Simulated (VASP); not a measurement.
## Mn: single point with LDA

The system is Mn.

```
Mn
1.0
     3.76675    0.00000    0.00000
    -1.88337    3.26210    0.00000
     0.00000    0.00000    2.36998
Mn
3
Direct
  0.00000 0.00000 0.00000
  0.33333 0.66667 0.50000
  0.66667 0.33333 0.50000
```

This isn't the form of Mn at room conditions, which is a 58-atom cubic cell.

- Program: VASP 6.6.1
- Task: single point
- Functional: LDA
- Potentials or basis: VASP PAW LDA potentials, release 64 (Mn_pv)
- Cutoff: 520 eV
- k mesh: 11 × 11 × 15
- Occupations: fermi-dirac, width 0.1 eV
- Spin: no spin polarisation

The pressure is 15.3 GPa. The band gap on the k mesh is zero (an odd number of electrons rules out a gap without spin polarisation).

Stress tensor (GPa, compression positive):
```
15.79  0.00  0.00
 0.00 15.79  0.00
 0.00  0.00 14.17
```

Levels at points of the mesh, in eV from the Fermi level:
```
           k point  band 18  band 19  band 20  band 21  band 22  band 23
(0.00, 0.00, 0.00)    -0.66    -0.66    -0.18    -0.18    -0.05    -0.05
```

Run time: 35 s on 1 thread of Intel(R) Xeon(R) 6975P-C (Granite Rapids), with other jobs on the host, peak memory 0.17 GiB.

Caveat: the cell stands under pressure; the run has no spin polarisation. Spin polarisation is off, so any magnetic state and its effect on volume and gap are missing.
